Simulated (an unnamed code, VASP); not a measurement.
NiO: VASP beside the unnamed code

```xyz
2
Lattice="0.0000 2.1120 2.1120 2.1120 0.0000 2.1120 2.1120 2.1120 0.0000" Properties=species:S:1:pos:R:3 pbc="T T T"
Ni    0.0000   -0.1061   -0.1061
O     2.1120    2.1120    2.1120
```

Change from the starting cell: all Ni atoms moved +0.150 Å, as atom 1 towards its neighbour atom 1 (Ni) at 2.987 Å.

Alike in both runs: task single point; functional r2SCAN; k mesh 10 × 10 × 10; occupations gaussian, width 0.05 eV; collinear spin; Hubbard terms Ni d U = 6.2 eV.

|  | VASP | unnamed code |
| --- | --- | --- |
| version | VASP 6.6.1 | unnamed code |
| potentials or method | VASP PAW PBE potentials, release 64 (Ni, O) | scalar-relativistic, plane waves, PAW |
| plane-wave cutoff (eV) | 520 | 500 |
| valence electrons in the cell | 16 | 24 |

The unnamed code gave:

* gap on the k mesh at the Fermi level (eV): 2.70
* least direct gap on the mesh (eV): 3.75
* pressure (GPa): 2.5
* traceless stress, the component that is largest in VASP (GPa): -3.27
* rms of the force components (eV/Å): 0.525
* net moment per atom (μB): 1.00
* size of the moment on the site where the two differ most (μB): 1.75

**Question.** What did VASP give for the same quantities?

**Answer.** gap on the k mesh at the Fermi level (eV): 3.16; least direct gap on the mesh (eV): 3.90; pressure (GPa): -6.4; traceless stress, the component that is largest in VASP (GPa): -2.77; rms of the force components (eV/Å): 0.461; net moment per atom (μB): 1.00; size of the moment on the site where the two differ most (μB): 1.88.

VASP's potentials were made for PBE, not for r2SCAN. Site moments also hang on the region over which each program counts them. The programs project onto different local orbitals, so the same U acts differently, and such runs can settle in different states. Atom by atom the forces differ by 0.064 eV/Å (rms over components). VASP's potentials hold 16 valence electrons a cell and the unnamed code's 24, so a difference there can come from the potentials and not from the codes. The unnamed code's warnings: stability check not made.

How long it took:

|  | VASP | unnamed code |
| --- | --- | --- |
| wall time | not given | 240 s |
| run on | 1 core | 1 thread |
| processor | Intel Xeon 8259CL | Intel Xeon at 2.5 GHz (Skylake/Cascade Lake) |
| launch command | `mpirun -np 1 vasp_std > vasp.out` | `dft run input.yaml --threads 1 --pin off --max-ram 2560MiB --backend cpu --events-out ev --progress --plain --runs-dir out` |

Each run was timed once on a host shared with other jobs, which can slow it. A time includes anything else that the run computed. The unnamed code was a development build. These times show the scale of the cost.
